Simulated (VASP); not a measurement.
Write the native input for VASP 6.6.1 that does the following.

- Task: single point
- Functional: PBE
- Potentials or basis: VASP PAW PBE potentials, release 64 (Ba_sv, Ti_sv, O)
- Cutoff: 600 eV
- k mesh: 8 × 8 × 8
- Occupations: gaussian, width 0.02 eV
- Spin: no spin polarisation
- Dipole correction: no
- Further INCAR settings: ALGO = Normal; EDIFF = 1e-06; NBANDS = 28

The structure of BaTiO3 lies in POSCAR:

```
BaTiO3
1.0
    4.0218114712      0.0000000000      0.0000000000
    0.0000000000      4.0218114712      0.0000000000
    0.0000000000      0.0000000000      4.0161805779
Ba Ti O
1 1 3
Direct
    0.0000000000      0.0000000000      0.0000000000
    0.5000000000      0.5000000000      0.5000000000
    0.5000000000      0.5000000000      0.0000000000
    0.5000000000      0.0000000000      0.5000000000
    0.0000000000      0.5000000000      0.5000000000
```

One way to write it, as run:

INCAR

```
SYSTEM = BaTiO3
PREC     = Accurate       ! precision mode
ENCUT    = 600            ! plane-wave cutoff, eV
EDIFF    = 1E-6           ! SCF threshold, eV
ISMEAR   = 0              ! smearing method
SIGMA    = 0.02           ! smearing width, eV
LREAL    = .False.        ! projectors in reciprocal space
LASPH    = .True.         ! aspherical terms in the spheres
NELM     = 120            ! most SCF steps
ALGO     = Normal         ! electronic algorithm
ISIF     = 2              ! what is computed and relaxed
LWAVE    = .False.        ! write WAVECAR
LCHARG   = .False.        ! write CHGCAR
GGA      = PE             ! functional
NBANDS   = 28             ! bands
GGA_COMPAT= .False.
```

KPOINTS

```
regular mesh
0
Gamma
  8 8 8
  0 0 0
```

Potentials or basis: VASP PAW PBE potentials, release 64 (Ba_sv, Ti_sv, O).

Run with:

```sh
$ cat potpaw_PBE.64/Ba_sv/POTCAR potpaw_PBE.64/Ti_sv/POTCAR potpaw_PBE.64/O/POTCAR > POTCAR
$ mpirun -np 1 vasp_std > vasp.out
```

It gave:

The pressure is 1.5 GPa and the band gap on the k mesh is 1.72 eV (least direct gap 1.87 eV).

Caveat: spin-orbit coupling is left out, which moves the levels of the heavy elements.

Wall time 110 s on 1 thread of Intel Xeon 8481C (shared host), peak memory 0.3 GiB.
